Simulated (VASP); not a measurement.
Mg5SiN2: single point with PBE

Crystal: Mg5SiN2.

```
CELL_PARAMETERS angstrom
-1.97234 1.97234 8.44751
1.97234 -1.97234 8.44751
1.97234 1.97234 -8.44751
ATOMIC_POSITIONS crystal
Mg 0.41144 0.91144 0.50000
Mg 0.87069 0.37069 0.50000
Mg 0.08856 0.58856 0.50000
Mg 0.62931 0.12931 0.50000
Mg 0.25000 0.75000 0.50000
Si 0.00000 0.00000 0.00000
N 0.32999 0.32999 0.00000
N 0.67001 0.67001 0.00000
```

This cell differs from its parent crystal: atoms taken out.

```
Program                : VASP 6.6.1
Task                   : single point
Functional             : PBE
Potentials or basis    : VASP PAW PBE potentials, release 64 (Mg, Si, N)
Cutoff                 : 600 eV
k mesh                 : 6 × 6 × 6
Occupations            : gaussian, width 0.1 eV
Spin                   : collinear spin, ferromagnetic start
Starting moments       : [0.0, 0.0, 0.0, 0.0, 0.0, 0.0, 1.0, 1.0] μB
Dipole correction      : no
Further INCAR settings : ALGO = Normal; EDIFF = 1e-06; NBANDS = 26
```

| Property | Result |
| --- | --- |
| Pressure | -0.5 GPa |
| Largest force | 0.022 eV/Å |
| Band gap on the k mesh | zero (filled and empty bands overlap) |
| Net moment | 0.00 μB per cell |
| Valence electrons inside the program's atomic spheres | Mg 0.41, 0.39, 0.31 (each value once); Si 1.77; N 3.58 |

Forces in eV/Å, atoms in the order of the input:
```
Mg   0.000  0.000  0.010
Mg   0.000  0.000 -0.022
Mg   0.000  0.000 -0.010
Mg   0.000  0.000  0.022
Mg   0.000  0.000  0.000
Si   0.000  0.000  0.000
N    0.000  0.000  0.019
N    0.000  0.000 -0.019
```

Stress tensor (GPa, compression positive):
```
-0.62  0.00  0.00
 0.00 -0.62  0.00
 0.00  0.00 -0.19
```

Levels at points of the mesh, in eV from the Fermi level:
Spin up:
| k point | band 9 | band 10 | band 11 | band 12 | band 13 | band 14 | band 15 | band 16 |
| --- | --- | --- | --- | --- | --- | --- | --- | --- |
| (0.00, 0.00, 0.00) | -2.95 | -1.61 | -1.33 | -0.17 | -0.17 | 0.75 | 2.49 | 2.79 |
| (0.50, 0.00, 0.00) | -2.77 | -2.57 | -1.88 | 0.25 | 0.59 | 1.72 | 2.20 | 3.17 |
| (0.50, 0.50, 0.00) | -3.14 | -2.82 | -2.71 | -2.52 | -0.07 | 1.35 | 1.83 | 2.04 |
| (0.50, 0.50, 0.50) | -2.89 | -2.69 | -0.72 | -0.20 | -0.20 | 0.84 | 2.63 | 3.12 |
Spin down:
```
           k point  band 8  band 9  band 10  band 11  band 12  band 13  band 14  band 15  band 16  band 17
(0.00, 0.00, 0.00)   -2.95   -2.95    -1.61    -1.33    -0.17    -0.17     0.75     2.49     2.79     3.86
(0.50, 0.00, 0.00)   -2.95   -2.77    -2.57    -1.88     0.25     0.59     1.72     2.20     3.17     3.98
(0.50, 0.50, 0.00)   -3.27   -3.14    -2.82    -2.71    -2.52    -0.06     1.35     1.84     2.04     2.33
(0.50, 0.50, 0.50)   -2.89   -2.89    -2.69    -0.72    -0.20    -0.20     0.84     2.63     3.12     4.45
```

It took 14 min on 1 thread of Oxide Virtual Turin-like Processor, with other jobs on the host, peak memory 1 GiB.

Caveat: the cell differs from its parent crystal (atoms taken out); semilocal functionals underestimate gaps, and a narrow one can read as zero.
